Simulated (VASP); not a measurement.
# K2PtC6N6 (P-31m) in VASP: single point with PBE

Aim: the single point of K2PtC6N6 with PBE.

Everything below comes from runs of VASP 6.6.1. Logs are shortened: lines on timing, memory, paths and dates and some standing lists are left out, and cuts for length are marked.

### Step 1. The cell of the first run

It takes space group P-31m (No. 162, trigonal). The conventional cell has a = 7.393 Å, b = 7.393 Å, c = 6.661 Å, α = 90.00°, β = 90.00°, γ = 120.00°. K (site symmetry 32) has 6 N at 2.83 Å and 6 C at 3.67 Å within 3.7 Å. Pt (site symmetry -3m) has 6 C at 2.02 Å within 2.7 Å. Within 1.6 Å of C (site symmetry m) lie 1 N at 1.16 Å. N (site symmetry m) has 1 C at 1.16 Å within 1.6 Å.

### Step 2. Single point, PBE

INCAR

```
  PREC = Accurate
  ENCUT = 520
  EDIFF = 1E-6
  ISMEAR = -1
  SIGMA = 0.05
  LREAL = Auto
  LASPH = True
  NELM = 80
  ALGO = Normal
  ISIF = 2
  LWAVE = False
  LCHARG = True
  GGA = PE
  LELF = True
  LVHAR = True
  NBANDS = 54
```

KPOINTS

```
regular mesh
0
Gamma
  5 5 5
```

POSCAR

```
K2PtC6N6
1.0
    7.3927988720      0.0000000000      0.0000000000
   -3.6963994360      6.4023516282      0.0000000000
    0.0000000000      0.0000000000      6.6613000000
K Pt C N
2 1 6 6
Direct
    0.3333333333      0.6666666667      0.5000000000
    0.6666666667      0.3333333333      0.5000000000
    0.0000000000      0.0000000000      0.0000000000
    0.2230062416      0.2230062416      0.1739738714
    0.7769937584      0.0000000000      0.1739738714
    0.0000000000      0.7769937584      0.1739738714
    0.7769937584      0.7769937584      0.8260261286
    0.0000000000      0.2230062416      0.8260261286
    0.2230062416      0.0000000000      0.8260261286
    0.3513219900      0.3513219900      0.2750804217
    0.6486780100      0.0000000000      0.2750804217
    0.0000000000      0.6486780100      0.2750804217
    0.6486780100      0.6486780100      0.7249195783
    0.0000000000      0.3513219900      0.7249195783
    0.3513219900      0.0000000000      0.7249195783
```

Potentials or basis: VASP PAW PBE potentials, release 64 (K_sv, Pt, C, N).

Command:

```bash
$ cat potpaw_PBE.64/K_sv/POTCAR potpaw_PBE.64/Pt/POTCAR potpaw_PBE.64/C/POTCAR potpaw_PBE.64/N/POTCAR > POTCAR
$ mpirun -np 1 vasp_std > vasp.out
```

OUTCAR:

```text
PREC = Accurate
   ENCUT = 520
   EDIFF = 1E-6
   ISMEAR = -1
   LREAL = Auto
   LASPH = True
   NELM = 80
   ISIF = 2
   GGA = PE

 ion  position               nearest neighbor table
   1  0.333  0.667  0.500-
   2  0.667  0.333  0.500-
   3  0.000  0.000  0.000-   4 2.02   6 2.02   7 2.02   8 2.02   5 2.02   9 2.02
   4  0.223  0.223  0.174-  10 1.16   3 2.02
   5  0.777  0.000  0.174-  11 1.16   3 2.02
   6  0.000  0.777  0.174-  12 1.16   3 2.02
   7  0.777  0.777  0.826-  13 1.16   3 2.02
   8  0.000  0.223  0.826-  14 1.16   3 2.02
   9  0.223  0.000  0.826-  15 1.16   3 2.02
  10  0.351  0.351  0.275-   4 1.16
  11  0.649  0.000  0.275-   5 1.16
  12  0.000  0.649  0.275-   6 1.16
  13  0.649  0.649  0.725-   7 1.16
  14  0.000  0.351  0.725-   8 1.16
  15  0.351  0.000  0.725-   9 1.16

  LATTYP: Found a hexagonal cell.
 ALAT       =     7.3927988720
 C/A-ratio  =     0.9010525128

  Lattice vectors:

 A1 = (   7.3927988720,   0.0000000000,   0.0000000000)
 A2 = (  -3.6963994360,   6.4023516282,   0.0000000000)
 A3 = (   0.0000000000,   0.0000000000,   6.6613000000)

Analysis of symmetry for initial positions (statically):
=====================================================================
 Subroutine PRICEL returns:
 Original cell was already a primitive cell.

 Routine SETGRP: Setting up the symmetry group for a
 hexagonal supercell.

 Subroutine GETGRP returns: Found 12 space group operations
 (whereof 12 operations were pure point group operations)
 out of a pool of 24 trial point group operations.

The static configuration has the point symmetry D_3d.

Analysis of symmetry for dynamics (positions and initial velocities):
=====================================================================
 Subroutine PRICEL returns:
 Original cell was already a primitive cell.

 Routine SETGRP: Setting up the symmetry group for a
 hexagonal supercell.

 Subroutine GETGRP returns: Found 12 space group operations
 (whereof 12 operations were pure point group operations)
 out of a pool of 24 trial point group operations.

The dynamic configuration has the point symmetry D_3d.

 Subroutine INISYM returns: Found 12 space group operations
 (whereof 12 operations are pure point group operations),
 and found     1 'primitive' translations

----------------------------------------------------------------------------------------

                                     Primitive cell

  volume of cell :     315.2880

  direct lattice vectors                    reciprocal lattice vectors
     7.392798872  0.000000000  0.000000000     0.135266767  0.078096304  0.000000000
    -3.696399436  6.402351628  0.000000000     0.000000000  0.156192608  0.000000000
     0.000000000  0.000000000  6.661300000     0.000000000  0.000000000  0.150120847

  length of vectors
     7.392798872  7.392798872  6.661300000     0.156192608  0.156192608  0.150120847

  position of ions in fractional coordinates (direct lattice)
     0.333333333  0.666666667  0.500000000
     0.666666667  0.333333333  0.500000000
     0.000000000  0.000000000  0.000000000
     0.223006242  0.223006242  0.173973871
     0.776993758  0.000000000  0.173973871
     0.000000000  0.776993758  0.173973871
     0.776993758  0.776993758  0.826026129
     0.000000000  0.223006242  0.826026129
     0.223006242  0.000000000  0.826026129
     0.351321990  0.351321990  0.275080422
     0.648678010  0.000000000  0.275080422
     0.000000000  0.648678010  0.275080422
     0.648678010  0.648678010  0.724919578
     0.000000000  0.351321990  0.724919578
     0.351321990  0.000000000  0.724919578

  ion indices of the primitive-cell ions
   primitive index   ion index
                 1           1
                 2           2
                 3           3
                 4           4
                 5           5
                 6           6
                 7           7
                 8           8
                 9           9
                10          10
                11          11
                12          12
                13          13
                14          14
                15          15

----------------------------------------------------------------------------------------

 KPOINTS: regular mesh

Automatic generation of k-mesh.
 Grid dimensions read from file:
 generate k-points for:    5    5    5

 Generating k-lattice:

  Cartesian coordinates                     Fractional coordinates (reciprocal lattice)
     0.027053353  0.015619261  0.000000000     0.200000000  0.000000000  0.000000000
     0.000000000  0.031238522  0.000000000     0.000000000  0.200000000  0.000000000
     0.000000000  0.000000000  0.030024169     0.000000000  0.000000000  0.200000000

  Length of vectors
     0.031238522  0.031238522  0.030024169

  Shift w.r.t. Gamma in fractional coordinates (k-lattice)
     0.000000000  0.000000000  0.000000000

 Subroutine IBZKPT returns following result:
 ===========================================

 Found     19 irreducible k-points:

 Following reciprocal coordinates:
            Coordinates               Weight
  0.000000  0.000000  0.000000      1.000000
  0.200000  0.000000  0.000000      6.000000
  0.400000  0.000000  0.000000      6.000000
  0.200000  0.200000  0.000000      6.000000
  0.400000  0.200000  0.000000      6.000000
  0.000000  0.000000  0.200000      2.000000
[... 11 lines left out ...]
  0.400000  0.200000  0.400000      6.000000
 -0.200000 -0.400000  0.400000      6.000000
   k-points           NKPTS =     19   k-points in BZ     NKDIM =     19   number of bands    NBANDS=     54
   number of dos      NEDOS =    301   number of ions     NIONS =     15
   total plane-waves  NPLWV = 156800
   dimension x,y,z NGX =    56 NGY =   56 NGZ =   50
   dimension x,y,z NGXF=   112 NGYF=  112 NGZF=  100
   ions per type =               2   1   6   6
   NGX,Y,Z   is equivalent  to a cutoff of  12.59, 12.59, 12.48 a.u.
   NGXF,Y,Z  is equivalent  to a cutoff of  25.19, 25.19, 24.96 a.u.
 SYSTEM =  unknown system
   PREC   = accura    normal or accurate (medium, high low for compatibility)
   ISTART =      0    job   : 0-new  1-cont  2-samecut
   ICHARG =      2    charge: 1-file 2-atom 10-const
   ISPIN  =      1    spin polarized calculation?
   LNONCOLLINEAR =      F non collinear calculations
   LSORBIT =      F    spin-orbit coupling
   LASPH  =      T    aspherical Exc in radial PAW
   ENCUT  =  520.0 eV  38.22 Ry    6.18 a.u.  13.75 13.75 12.39*2*pi/ulx,y,z
   NELM   =     80;   NELMIN=  2; NELMDL= -5     # of ELM steps
   EDIFF  = 0.1E-05   stopping-criterion for ELM
   LREAL  =      T    real-space projection
   EDIFFG = 0.1E-04   stopping-criterion for IOM
   NSW    =      0    number of steps for IOM
   IBRION =     -1    ionic relax: 0-MD 1-quasi-New 2-CG
   NFREE  =      0    steps in history (QN), initial steepest desc. (CG)
   ISIF   =      2    stress and relaxation
   ISYM   =      2    0-nonsym 1-usesym 2-fastsym
   POTIM  = 0.5000    time-step for ionic-motion
   TEBEG  =    0.0;   TEEND  =   0.0 temperature during run
   PSTRESS=    0.0 pullay stress
   NELECT =      82.0000    total number of electrons
   NUPDOWN=      -1.0000    fix difference up-down
   EMIN   =  10.00;   EMAX   =-10.00  energy-range for DOS
   EFERMI =   0.00;   METHOD = LEGACY
   ISMEAR =    -1;   SIGMA  =   0.05  broadening in eV -4-tet -1-fermi 0-gaus
   EFERMI_NEDOS =   21; number of points for ismear=-14 and -15
   IALGO  =     38    algorithm
   IMIX   =      4    mixing-type and parameters
     AMIX     =   0.40;   BMIX     =  1.00
     AMIX_MAG =   1.60;   BMIX_MAG =  1.00
  volume/ion in A,a.u.               =      21.02       141.84
  Fermi-wavevector in a.u.,A,eV,Ry     =   1.044986  1.974736 14.857493  1.091995
  Thomas-Fermi vector in A             =   2.179762
   LORBIT       =      0    0 simple, 1 ext, 2 COOP (PROOUT), +10 PAW based schemes
   GGA     = PE    functional components
[... 5 lines left out ...]
 non-spin polarized calculation
  energy-cutoff  :      520.00
  volume of cell :      315.29
 maximum number of plane-waves:      8520
 NGX is ok and might be reduce to    56
   NGX = 27   NGY = 27   NGZ = 25

 number of electron      82.0000008 magnetization

 Free energy of the ion-electron system (eV)
  ---------------------------------------------------
  ext. energy  EPLUGINS =         0.00000000
  ---------------------------------------------------
  free energy    TOTEN  =      -113.26441183 eV

  energy without entropy =     -113.26441183  energy(sigma->0) =     -113.26441183

 E-fermi :  -2.3988     XC(G=0):  -7.1778

 val. band max:       -3.5643396383   @ k =  -0.2000  -0.4000   0.4000
 cond. band min:       2.0908583976   @ k =   0.4000   0.2000   0.4000
 fundamental gap:      5.6551980358
 Fermi energy:        -2.3987755755

 k-point     1 :       0.0000    0.0000    0.0000
  band No.  band energies     occupation
      1     -29.3463      2.00000
      2     -29.3370      2.00000
      3     -18.4950      2.00000
      4     -18.3777      2.00000
      5     -18.3734      2.00000
      6     -18.3734      2.00000
[... 45 lines left out ...]
     52       3.9008      0.00000
     53       4.0128      0.00000

 k-point     2 :       0.2000    0.0000    0.0000
  band No.  band energies     occupation
      1     -29.3455      2.00000
      2     -29.3378      2.00000
      3     -18.4929      2.00000
      4     -18.3799      2.00000
      5     -18.3795      2.00000
      6     -18.3747      2.00000
[... 45 lines left out ...]
     52       3.9474      0.00000
     53       4.1824      0.00000

 k-point     3 :       0.4000    0.0000    0.0000
  band No.  band energies     occupation
      1     -29.3437      2.00000
      2     -29.3396      2.00000
      3     -18.4892      2.00000
      4     -18.3873      2.00000
      5     -18.3859      2.00000
      6     -18.3682      2.00000
[... 45 lines left out ...]
     52       3.9363      0.00000
     53       4.6267      0.00000
[... 785 lines left out ...]
 k-point    18 :       0.4000    0.2000    0.4000
  band No.  band energies     occupation
      1     -29.3426      2.00000
      2     -29.3407      2.00000
      3     -18.4724      2.00000
      4     -18.3838      2.00000
      5     -18.3829      2.00000
      6     -18.3791      2.00000
[... 45 lines left out ...]
     52       3.8977      0.00000
     53       4.8852      0.00000

 k-point    19 :      -0.2000   -0.4000    0.4000
  band No.  band energies     occupation
      1     -29.3426      2.00000
      2     -29.3407      2.00000
      3     -18.4668      2.00000
      4     -18.3888      2.00000
      5     -18.3799      2.00000
      6     -18.3743      2.00000
[... 45 lines left out ...]
     52       3.8845      0.00000
     53       4.8448      0.00000
 [bands above 53 left out]

------------------------ aborting loop because EDIFF is reached ----------------------------------------

  FORCE on cell =-STRESS in cart. coord.  units (eV):
  Direction    XX          YY          ZZ          XY          YZ          ZX
  --------------------------------------------------------------------------------------
  -------------------------------------------------------------------------------------
  Total        2.4343939      2.4343939      2.6960416     -0.0000000      0.0000000      0.0000000
  in kB       12.3706928     12.3706928     13.7002899     -0.0000000      0.0000000      0.0000000
  external PRESSURE =      12.8138918 kB  Pullay stress =       0.0000000 kB

 VOLUME and BASIS-vectors are now :
 -----------------------------------------------------------------------------
  energy-cutoff  :      520.00
  volume of cell :      315.29
      direct lattice vectors                 reciprocal lattice vectors
     7.392798872  0.000000000  0.000000000     0.135266767  0.078096304  0.000000000
    -3.696399436  6.402351628  0.000000000     0.000000000  0.156192608  0.000000000
     0.000000000  0.000000000  6.661300000     0.000000000  0.000000000  0.150120847

 POSITION                                       TOTAL-FORCE (eV/Angst)
 -----------------------------------------------------------------------------------
     -0.00000      4.26823      3.33065        -0.000000     -0.000000      0.000000
      3.69640      2.13412      3.33065         0.000000     -0.000000      0.000000
      0.00000      0.00000      0.00000        -0.000000     -0.000000      0.000000
      0.82432      1.42776      1.15889        -0.191999     -0.332552     -0.269530
      5.74416      0.00000      1.15889         0.383999     -0.000000     -0.269530
     -2.87208      4.97459      1.15889        -0.191999      0.332552     -0.269530
      2.87208      4.97459      5.50241         0.191999      0.332552      0.269530
     -0.82432      1.42776      5.50241         0.191999     -0.332552      0.269530
      1.64864      0.00000      5.50241        -0.383999     -0.000000      0.269530
      1.29863      2.24929      1.83239         0.173291      0.300149      0.241295
      4.79555      0.00000      1.83239        -0.346582     -0.000000      0.241295
     -2.39777      4.15306      1.83239         0.173291     -0.300149      0.241295
      2.39777      4.15306      4.82891        -0.173291     -0.300149     -0.241295
     -1.29863      2.24929      4.82891        -0.173291      0.300149     -0.241295
      2.59725      0.00000      4.82891         0.346582     -0.000000     -0.241295
 -----------------------------------------------------------------------------------
    total drift:                                0.000000      0.000000      0.000000

  FREE ENERGIE OF THE ION-ELECTRON SYSTEM (eV)
  ---------------------------------------------------
  free  energy   TOTEN  =      -113.2644118265 eV

  energy  without entropy=     -113.2644118264  energy(sigma->0) =     -113.26441183
```

It took 6.8 min on 1 thread of Intel Xeon Platinum 8488C (Sapphire Rapids), shared host; peak memory 0.51 GiB.

Results:

```yaml
Free_energy: -113.2644 eV
Pressure: 1.3 GPa
Largest_force: 0.469 eV/Å
Band_gap_on_the_k_mesh: 5.66 eV (least direct gap 5.66 eV)
```

Forces in eV/Å, atoms in the order of the input:
```
K    0.000  0.000  0.000
K    0.000  0.000  0.000
Pt   0.000  0.000  0.000
C   -0.192 -0.333 -0.270
C    0.384  0.000 -0.270
C   -0.192  0.333 -0.270
C    0.192  0.333  0.270
C    0.192 -0.333  0.270
C   -0.384  0.000  0.270
N    0.173  0.300  0.241
N   -0.347  0.000  0.241
N    0.173 -0.300  0.241
N   -0.173 -0.300 -0.241
N   -0.173  0.300 -0.241
N    0.347  0.000 -0.241
```

Caveat: spin-orbit coupling is left out, which moves the levels of the heavy elements. A k mesh can miss the band edges.
